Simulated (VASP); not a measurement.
Set up this calculation in VASP 6.6.1, as the native input.

```
Task                   : relaxation of cell and atoms
Functional             : PBE
Potentials or basis    : VASP PAW PBE potentials, release 64 (In_d, Sb, N)
Cutoff                 : 600 eV
k mesh                 : 3 × 3 × 2
Occupations            : gaussian, width 0.15 eV
Spin                   : no spin polarisation
Dipole correction      : no
Further INCAR settings : ALGO = Normal; EDIFF = 1e-07; IBRION = 2; EDIFFG = -0.08; NSW = 36; ISIF = 3
```

The structure of In2SbN3 lies in POSCAR:

```
In2SbN3
1.0
    4.3087329300      0.0000000000      0.0000000000
    0.0000000000      4.3087329300      0.0000000000
    0.0000000000      0.0000000000      6.2232167200
In Sb N
2 1 3
Direct
    0.0000000000      0.0000000000      0.2145552700
    0.0000000000      0.0000000000      0.7854447300
    0.5000000000      0.5000000000      0.5000000000
    0.0000000000      0.0000000000      0.5000000000
    0.0000000000      0.5000000000      0.5000000000
    0.5000000000      0.0000000000      0.5000000000
```

The cell was generated, and may not be a known phase.

These files were run (other wordings do the same):

INCAR

```
ALGO = Normal
EDIFF = 1E-7
EDIFFG = -0.08
ENCUT = 600
GGA = PE
GGA_COMPAT = F
IBRION = 2
ISIF = 3
ISMEAR = 0
LASPH = T
LCHARG = F
LREAL = F
LWAVE = F
NELM = 120
NELMIN = 4
NSW = 36
PREC = Accurate
SIGMA = 0.15
```

KPOINTS

```
k-points
0
Gamma
  3 3 2
```

Potentials or basis: VASP PAW PBE potentials, release 64 (In_d, Sb, N).

Command:

```bash
$ cat potpaw_PBE.64/In_d/POTCAR potpaw_PBE.64/Sb/POTCAR potpaw_PBE.64/N/POTCAR > POTCAR
$ mpirun -np 1 vasp_std > vasp.out
```

It gave:

```yaml
Relaxed_volume: 24.60 Å³/atom
Relaxed_cell: a = 4.236 Å, b = 4.236 Å, c = 8.224 Å, α = 90.00°, β = 90.00°, γ = 90.00°
Space_group_after_relaxing_to_0.1_Å: P4/mmm (No. 123)
Energy_gained_by_relaxing: 499.4 meV/atom
Ionic_steps: 14
Pressure_after_relaxing: 0.0 GPa
Largest_force_after_relaxing: 0.003 eV/Å
Band_gap_on_the_k_mesh: 0.02 eV
```

Caveat: the k points lie up to 0.49 Å⁻¹ apart in the final cell; the volume moved by over 15 % at a fixed basis, so the end points are rough; the smearing spreads over this small gap; semilocal functionals underestimate gaps, and a narrow one can read as zero; spin-orbit coupling is left out, which moves the levels of the heavy elements.

Wall time 6.8 min on 1 thread of Intel Xeon 8481C, on a shared host, peak memory 0.26 GiB.
